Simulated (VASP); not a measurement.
# CoO in VASP: a series of runs

Runs on CoO. Level: PBE. Tasks: single point, relaxation of cell and atoms.

Everything below comes from runs of VASP 6.6.1. Logs are shortened: lines on timing, memory, paths and dates and some standing lists are left out, and cuts for length are marked.

**1. The cell of the first run**

The structure is cubic, space group Fm-3m (No. 225). The conventional cell has a = 4.102 Å, b = 4.102 Å, c = 4.102 Å, α = 90.00°, β = 90.00°, γ = 90.00°. Co (site symmetry m-3m) has 6 O at 2.05 Å within 2.7 Å. O (site symmetry m-3m) has 6 Co at 2.05 Å within 2.7 Å.

**2. Single point, PBE**

The input, INCAR:

```
PREC     = Accurate       # precision mode
ENCUT    = 600            # plane-wave cutoff, eV
EDIFF    = 1E-6           # SCF threshold, eV
ISMEAR   = 0              # smearing method
SIGMA    = 0.1            # smearing width, eV
LREAL    = False          # projectors in reciprocal space
LASPH    = True           # aspherical terms in the spheres
NELM     = 120            # most SCF steps
ALGO     = Normal         # electronic algorithm
ISIF     = 2              # what is computed and relaxed
LWAVE    = False          # write WAVECAR
LCHARG   = False          # write CHGCAR
GGA      = PE             # functional
NBANDS   = 14             # bands
GGA_COMPAT= False
```

The input, KPOINTS:

```
regular mesh
0
Gamma
  18 18 18
```

The input, POSCAR:

```
CoO
1.0
    1.4503542437      0.8373624130      2.3685089031
   -1.4503542437      0.8373624130      2.3685089031
    0.0000000000     -1.6747248261      2.3685089031
Co O
1 1
Direct
    0.0000000000      0.0000000000      0.0000000000
    0.5000000000      0.5000000000      0.5000000000
```

Potentials or basis: VASP PAW PBE potentials, release 64 (Co, O).

Command:

```console
> cat potpaw_PBE.64/Co/POTCAR potpaw_PBE.64/O/POTCAR > POTCAR
> mpirun -np 1 vasp_std > vasp.out
```

OUTCAR:

```text
PREC = Accurate
   ENCUT = 600
   EDIFF = 1E-6
   ISMEAR = 0
   LREAL = False
   LASPH = True
   NELM = 120
   ISIF = 2
   GGA = PE

 ion  position               nearest neighbor table
   1  0.000  0.000  0.000-   2 2.05   2 2.05   2 2.05   2 2.05   2 2.05   2 2.05
   2  0.500  0.500  0.500-   1 2.05   1 2.05   1 2.05   1 2.05   1 2.05   1 2.05

  LATTYP: Found a trigonal (rhomboedric) cell.
 ALAT       =     2.9007822509
 COS(alpha) =     0.5000254285

  Lattice vectors:

 A1 = (   1.4503542437,   0.8373624130,   2.3685089031)
 A2 = (  -1.4503542437,   0.8373624130,   2.3685089031)
 A3 = (   0.0000000000,  -1.6747248261,   2.3685089031)

Analysis of symmetry for initial positions (statically):
=====================================================================
 Subroutine PRICEL returns:
 Original cell was already a primitive cell.

 Routine SETGRP: Setting up the symmetry group for a
 trigonal (rhombohedral) supercell.

 Subroutine GETGRP returns: Found 12 space group operations
 (whereof 12 operations were pure point group operations)
 out of a pool of 12 trial point group operations.

The static configuration has the point symmetry D_3d.

Analysis of symmetry for dynamics (positions and initial velocities):
=====================================================================
 Subroutine PRICEL returns:
 Original cell was already a primitive cell.

 Routine SETGRP: Setting up the symmetry group for a
 trigonal (rhombohedral) supercell.

 Subroutine GETGRP returns: Found 12 space group operations
 (whereof 12 operations were pure point group operations)
 out of a pool of 12 trial point group operations.

The dynamic configuration has the point symmetry D_3d.

 Subroutine INISYM returns: Found 12 space group operations
 (whereof 12 operations are pure point group operations),
 and found     1 'primitive' translations

----------------------------------------------------------------------------------------

                                     Primitive cell

  volume of cell :      17.2589

  direct lattice vectors                    reciprocal lattice vectors
     1.450354244  0.837362413  2.368508903     0.344743363  0.199037674  0.140735521
    -1.450354244  0.837362413  2.368508903    -0.344743363  0.199037674  0.140735521
     0.000000000 -1.674724826  2.368508903     0.000000000 -0.398075347  0.140735521

  length of vectors
     2.900782251  2.900782251  2.900782251     0.422220877  0.422220877  0.422220877

  position of ions in fractional coordinates (direct lattice)
     0.000000000  0.000000000  0.000000000
     0.500000000  0.500000000  0.500000000

  ion indices of the primitive-cell ions
   primitive index   ion index
                 1           1
                 2           2

----------------------------------------------------------------------------------------

 KPOINTS: regular mesh

Automatic generation of k-mesh.
 Grid dimensions read from file:
 generate k-points for:   18   18   18

 Generating k-lattice:

  Cartesian coordinates                     Fractional coordinates (reciprocal lattice)
     0.019152409  0.011057649  0.007818640     0.055555556  0.000000000  0.000000000
    -0.019152409  0.011057649  0.007818640     0.000000000  0.055555556  0.000000000
     0.000000000 -0.022115297  0.007818640     0.000000000  0.000000000  0.055555556

  Length of vectors
     0.023456715  0.023456715  0.023456715

  Shift w.r.t. Gamma in fractional coordinates (k-lattice)
     0.000000000  0.000000000  0.000000000

 Subroutine IBZKPT returns following result:
 ===========================================

 Found    580 irreducible k-points:

 Following reciprocal coordinates:
            Coordinates               Weight
  0.000000  0.000000  0.000000      1.000000
  0.055556  0.000000 -0.000000      6.000000
  0.111111  0.000000 -0.000000      6.000000
  0.166667  0.000000 -0.000000      6.000000
  0.222222  0.000000  0.000000      6.000000
  0.277778 -0.000000  0.000000      6.000000
[... 16 lines left out ...]
 -0.277778  0.055556 -0.000000     12.000000
 -0.222222  0.055556  0.000000     12.000000
 [... further k-points ...]
   k-points           NKPTS =    580   k-points in BZ     NKDIM =    580   number of bands    NBANDS=     14
   number of dos      NEDOS =    301   number of ions     NIONS =      2
   total plane-waves  NPLWV =  13824
   dimension x,y,z NGX =    24 NGY =   24 NGZ =   24
   dimension x,y,z NGXF=    48 NGYF=   48 NGZF=   48
   ions per type =               1   1
   NGX,Y,Z   is equivalent  to a cutoff of  13.75, 13.75, 13.75 a.u.
   NGXF,Y,Z  is equivalent  to a cutoff of  27.51, 27.51, 27.51 a.u.
 SYSTEM =  unknown system
   PREC   = accura    normal or accurate (medium, high low for compatibility)
   ISTART =      0    job   : 0-new  1-cont  2-samecut
   ICHARG =      2    charge: 1-file 2-atom 10-const
   ISPIN  =      1    spin polarized calculation?
   LNONCOLLINEAR =      F non collinear calculations
   LSORBIT =      F    spin-orbit coupling
   LASPH  =      T    aspherical Exc in radial PAW
   ENCUT  =  600.0 eV  44.10 Ry    6.64 a.u.   5.79  5.79  5.79*2*pi/ulx,y,z
   NELM   =    120;   NELMIN=  2; NELMDL= -5     # of ELM steps
   EDIFF  = 0.1E-05   stopping-criterion for ELM
   LREAL  =      F    real-space projection
   EDIFFG = 0.1E-04   stopping-criterion for IOM
   NSW    =      0    number of steps for IOM
   IBRION =     -1    ionic relax: 0-MD 1-quasi-New 2-CG
   NFREE  =      0    steps in history (QN), initial steepest desc. (CG)
   ISIF   =      2    stress and relaxation
   ISYM   =      2    0-nonsym 1-usesym 2-fastsym
   POTIM  = 0.5000    time-step for ionic-motion
   TEBEG  =    0.0;   TEEND  =   0.0 temperature during run
   PSTRESS=    0.0 pullay stress
   NELECT =      15.0000    total number of electrons
   NUPDOWN=      -1.0000    fix difference up-down
   EMIN   =  10.00;   EMAX   =-10.00  energy-range for DOS
   EFERMI =   0.00;   METHOD = LEGACY
   ISMEAR =     0;   SIGMA  =   0.10  broadening in eV -4-tet -1-fermi 0-gaus
   EFERMI_NEDOS =   21; number of points for ismear=-14 and -15
   IALGO  =     38    algorithm
   IMIX   =      4    mixing-type and parameters
     AMIX     =   0.40;   BMIX     =  1.00
     AMIX_MAG =   1.60;   BMIX_MAG =  1.00
  volume/ion in A,a.u.               =       8.63        58.23
  Fermi-wavevector in a.u.,A,eV,Ry     =   1.562310  2.952338 33.209285  2.440814
  Thomas-Fermi vector in A             =   2.665248
   LORBIT       =      0    0 simple, 1 ext, 2 COOP (PROOUT), +10 PAW based schemes
   GGA     = PE    functional components
   LHFCALC =     F    Hartree Fock is set to
   AEXX    =    0.0000 exact exchange contribution
   IVDW    =     0    specifies the selected vdW correction
   LEPSILON=     F    determine dielectric tensor
   LRPA    =     F    only Hartree local field effects (RPA)
 non-spin polarized calculation
 Gauss-broadening in eV      SIGMA  =   0.10
  energy-cutoff  :      600.00
  volume of cell :       17.26
 maximum number of plane-waves:       589
   NGX = 11   NGY = 11   NGZ = 11

 number of electron      15.0000002 magnetization

 Free energy of the ion-electron system (eV)
  ---------------------------------------------------
  ext. energy  EPLUGINS =         0.00000000
  ---------------------------------------------------
  free energy    TOTEN  =       -12.72366979 eV

  energy without entropy =      -12.71114740  energy(sigma->0) =      -12.71740859

 E-fermi :   9.4358     XC(G=0): -13.0823

 val. band max:        9.4320665550   @ k =   0.4444   0.4444   0.0000
 cond. band min:       9.4365312511   @ k =   0.3333   0.3333   0.1667
 fundamental gap:      0.0044646961
 Fermi energy:         9.4358267013

 k-point     1 :       0.0000    0.0000    0.0000
  band No.  band energies     occupation
      1     -11.9671      2.00000
      2       5.6141      2.00000
      3       5.6143      2.00000
      4       5.6143      2.00000
      5       7.7217      2.00000
      6       7.7219      2.00000
      7       7.7219      2.00000
      8       8.1848      2.00000
      9       8.1848      2.00000
     10      11.3506      0.00000
     11      26.8027      0.00000
     12      28.9816      0.00000
     13      28.9827      0.00000
     14      28.9827      0.00000

 k-point     2 :       0.0556    0.0000   -0.0000
  band No.  band energies     occupation
      1     -11.9291      2.00000
      2       5.3437      2.00000
      3       5.4705      2.00000
      4       5.4707      2.00000
      5       7.7645      2.00000
      6       7.7647      2.00000
      7       7.7961      2.00000
      8       8.3340      2.00000
      9       8.3340      2.00000
     10      11.5611      0.00000
     11      26.2335      0.00000
     12      28.9037      0.00000
     13      28.9046      0.00000
     14      29.3119      0.00000

 k-point     3 :       0.1111    0.0000   -0.0000
  band No.  band energies     occupation
      1     -11.8181      2.00000
      2       4.6862      2.00000
      3       5.1281      2.00000
      4       5.1284      2.00000
      5       7.8646      2.00000
      6       7.8647      2.00000
      7       7.9450      2.00000
      8       8.7167      2.00000
      9       8.7167      2.00000
     10      12.1118      0.00000
     11      25.0894      0.00000
     12      28.5936      0.00000
     13      28.5945      0.00000
     14      29.8150      0.00000
[... 324 lines left out ...]
 k-point    23 :      -0.2778    0.0556   -0.0000
  band No.  band energies     occupation
      1     -11.0577      2.00000
      2       1.9177      2.00000
      3       3.7653      2.00000
      4       3.9003      2.00000
      5       8.3365      2.00000
      6       8.4093      2.00000
      7       8.6837      2.00000
      8      10.0204      0.00000
      9      10.6066      0.00000
     10      14.6066      0.00000
     11      21.2954      0.00000
     12      25.2523      0.00000
     13      26.0163      0.00000
     14      31.5551      0.00000

 k-point    24 :      -0.2222    0.0556    0.0000
  band No.  band energies     occupation
      1     -11.3105      2.00000
      2       2.6660      2.00000
      3       4.0784      2.00000
      4       4.2639      2.00000
      5       8.1530      2.00000
      6       8.2390      2.00000
      7       8.4866      2.00000
      8       9.5479      0.11312
      9      10.1750      0.00000
     10      13.9869      0.00000
     11      22.2514      0.00000
     12      25.9879      0.00000
     13      27.0270      0.00000
     14      31.2400      0.00000

 [... further k-points ...]

------------------------ aborting loop because EDIFF is reached ----------------------------------------

  FORCE on cell =-STRESS in cart. coord.  units (eV):
  Direction    XX          YY          ZZ          XY          YZ          ZX
  --------------------------------------------------------------------------------------
  -------------------------------------------------------------------------------------
  Total       -0.0211227     -0.0211227     -0.0214412      0.0000000      0.0000000     -0.0000000
  in kB       -1.9608615     -1.9608615     -1.9904244      0.0000000      0.0000000     -0.0000000
  external PRESSURE =      -1.9707158 kB  Pullay stress =       0.0000000 kB

 VOLUME and BASIS-vectors are now :
 -----------------------------------------------------------------------------
  energy-cutoff  :      600.00
  volume of cell :       17.26
      direct lattice vectors                 reciprocal lattice vectors
     1.450354244  0.837362413  2.368508903     0.344743363  0.199037674  0.140735521
    -1.450354244  0.837362413  2.368508903    -0.344743363  0.199037674  0.140735521
     0.000000000 -1.674724826  2.368508903     0.000000000 -0.398075347  0.140735521

 POSITION                                       TOTAL-FORCE (eV/Angst)
 -----------------------------------------------------------------------------------
      0.00000      0.00000      0.00000        -0.000000      0.000000      0.000000
      0.00000     -0.00000      3.55276         0.000000      0.000000     -0.000000
 -----------------------------------------------------------------------------------
    total drift:                               -0.000000      0.000000     -0.000000

  FREE ENERGIE OF THE ION-ELECTRON SYSTEM (eV)
  ---------------------------------------------------
  free  energy   TOTEN  =       -12.7236697866 eV

  energy  without entropy=      -12.7111474028  energy(sigma->0) =      -12.71740859
```

Wall time 3.5 min (1 thread of Oxide Virtual Turin-like, shared host); peak memory 0.26 GiB.

What came out:

```
Free energy            : -12.7237 eV
Pressure               : -0.2 GPa
Band gap on the k mesh : zero (an odd number of electrons rules out a gap without spin polarisation)
```

Levels at points of the mesh, in eV from the Fermi level:
```
           k point  band 4  band 5  band 6  band 7  band 8  band 9  band 10  band 11
(0.00, 0.00, 0.00)   -3.82   -1.71   -1.71   -1.71   -1.25   -1.25     1.91    17.37
(0.50, 0.00, 0.00)   -6.18   -0.63   -0.63   -0.28    1.81    1.81     5.57    10.69
(0.50, 0.50, 0.00)   -5.11   -3.01   -0.74   -0.28   -0.28   -0.07     7.29    10.61
(0.50, 0.50, 0.50)   -6.17   -0.63   -0.63   -0.28    1.81    1.81     5.57    10.69
```

Caveat: an odd number of electrons without spin polarisation forces a metal; a magnetic or distorted state may lie lower; the run has no spin polarisation; semilocal functionals often make such compounds metallic where correlation or magnetic order opens a gap, which also shifts bond lengths. Spin polarisation is off, so any magnetic state and its effect on volume and gap are missing.

**3. Relaxation of cell and atoms, PBE**

This run uses another cell than the first one, of 9.58 Å³/atom.

The input, INCAR:

```
SYSTEM = CoO
PREC     = Accurate       ! precision mode
ENCUT    = 600            ! plane-wave cutoff, eV
EDIFF    = 1E-7           ! SCF threshold, eV
ISMEAR   = 0              ! smearing method
SIGMA    = 0.1            ! smearing width, eV
LREAL    = .False.        ! projectors in reciprocal space
LASPH    = .True.         ! aspherical terms in the spheres
NELM     = 120            ! most SCF steps
ALGO     = Normal         ! electronic algorithm
ISIF     = 3              ! what is computed and relaxed
LWAVE    = .False.        ! write WAVECAR
LCHARG   = .False.        ! write CHGCAR
GGA      = PE             ! functional
IBRION   = 2              ! ionic algorithm
NSW      = 80             ! ionic steps
EDIFFG   = -0.01          ! ionic threshold
GGA_COMPAT= .False.      
NELMIN   = 4
```

The input, KPOINTS:

```
regular mesh
0
Gamma
  18 18 18
  0 0 0
```

The input, POSCAR:

```
CoO
1.0
    1.5054695445      0.8691832468      2.4399269062
   -1.5054695445      0.8691832468      2.4399269062
    0.0000000000     -1.7383664936      2.4399269062
Co O
1 1
Direct
    0.0000000000      0.0000000000      0.0000000000
    0.5000000000      0.5000000000      0.5000000000
```

Potentials or basis: VASP PAW PBE potentials, release 64 (Co, O).

Command:

```console
> cat potpaw_PBE.64/Co/POTCAR potpaw_PBE.64/O/POTCAR > POTCAR
> mpirun -np 1 vasp_std > vasp.out
```

Run time: 14 min. Hardware: 1 thread of Oxide Virtual Turin-like, shared host; peak memory 0.28 GiB.

The run converged. Its results:

| Property | Result |
| --- | --- |
| Free energy | -12.7291 eV |
| Relaxed volume | 8.62 Å³/atom |
| Relaxed cell | a = 2.899 Å, b = 2.899 Å, c = 2.899 Å, α = 60.01°, β = 60.01°, γ = 60.01° |
| Space group after relaxing (to 0.1 Å) | Fm-3m (No. 225) |
| Energy gained by relaxing | 61.9 meV/atom |
| Ionic steps | 8 |
| Pressure after relaxing | 0.0 GPa |
| Band gap on the k mesh | zero (an odd number of electrons rules out a gap without spin polarisation) |

Step by step:
| step | energy change (eV) | largest force (eV/Å) | pressure (GPa) | volume (Å³) |
| --- | --- | --- | --- | --- |
| 1 | 0.0000 | 0.0000 | -18.66 | 19.16 |
| 2 | -0.0770 | 0.0000 | 15.71 | 16.23 |
| 3 | -0.1236 | 0.0000 | -0.10 | 17.24 |
| 4 | -0.1236 | 0.0000 | 0.40 | 17.21 |
| 5 | -0.1236 | 0.0000 | -0.28 | 17.26 |
| 6 | -0.1236 | 0.0000 | -0.12 | 17.24 |
| 7 | -0.1237 | 0.0000 | -0.08 | 17.24 |
| 8 | -0.1237 | 0.0000 | 0.02 | 17.23 |

Final structure:
```
Co O
1.0
     1.44979    0.83703    2.36702
    -1.44979    0.83703    2.36702
     0.00000   -1.67407    2.36702
Co O
1 1
Cartesian
  1.4498 0.8370 2.3670
  0.0000 0.0000 3.5505
```

Levels at points of the mesh, in eV from the Fermi level:
```csv
k point,band 4,band 5,band 6,band 7,band 8,band 9,band 10,band 11
"(0.00, 0.00, 0.00)",-3.83,-1.72,-1.72,-1.72,-1.25,-1.25,1.92,17.37
"(0.50, 0.00, 0.00)",-6.19,-0.63,-0.63,-0.28,1.81,1.81,5.58,10.70
"(0.50, 0.50, 0.00)",-5.12,-3.01,-0.74,-0.28,-0.28,-0.07,7.30,10.62
"(0.50, 0.50, 0.50)",-6.19,-0.63,-0.63,-0.28,1.81,1.81,5.58,10.71
```

Caveat: an odd number of electrons without spin polarisation forces a metal; a magnetic or distorted state may lie lower; the run has no spin polarisation; semilocal functionals often make such compounds metallic where correlation or magnetic order opens a gap, which also shifts bond lengths. With open d or f shells a metallic result of PBE can be an artefact of self-interaction; +U or a hybrid may open a gap.
